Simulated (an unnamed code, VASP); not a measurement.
Two plane-wave programs on GaSb

```
CELL_PARAMETERS angstrom
-2.76573 2.76573 1.58109
2.76573 -2.76573 1.58109
2.76573 2.76573 -1.58109
ATOMIC_POSITIONS crystal
Ga 0.25000 0.75000 0.50000
Sb 0.00000 0.00000 0.00000
```

Alike in both runs: task single point; functional PBE; k mesh 24 × 24 × 24; occupations gaussian, width 0.15 eV; no spin polarisation.

|  | VASP | unnamed code |
| --- | --- | --- |
| version | VASP 6.6.1 | unnamed code |
| potentials or method | VASP PAW PBE potentials, release 64 (Ga_d, Sb) | scalar-relativistic, plane waves, PAW |
| plane-wave cutoff (eV) | 520 | 420 |
| valence electrons in the cell | 18 | 28 |

|  | VASP | unnamed code | unnamed code less VASP |
| --- | --- | --- | --- |
| gap on the k mesh at the Fermi level (eV) | none | none | - |
| pressure (GPa) | 0.0 | 0.0 | -0.02 |
| traceless stress, the component that is largest in VASP (GPa) | -0.32 | -0.28 | +0.041 |

A gap of «none» marks a metal or a gap that the smearing closes. The functional is the same, so the differences come from potentials, cutoffs and numerics. VASP's potentials hold 18 valence electrons a cell and the unnamed code's 28, so a difference there can come from the potentials and not from the codes.

Spin-orbit coupling is off throughout.

Run times:

- unnamed code: 39 s of wall time on 1 thread of an Intel Xeon 6975P-C (Granite Rapids), started by `dft run input.yaml --threads 1 --pin off --max-ram 2560MiB --backend cpu --events-out ev --progress --plain --runs-dir out`.

Each run was timed once on a host shared with other jobs, which can slow it. A time includes anything else that the run computed. The unnamed code was a development build.
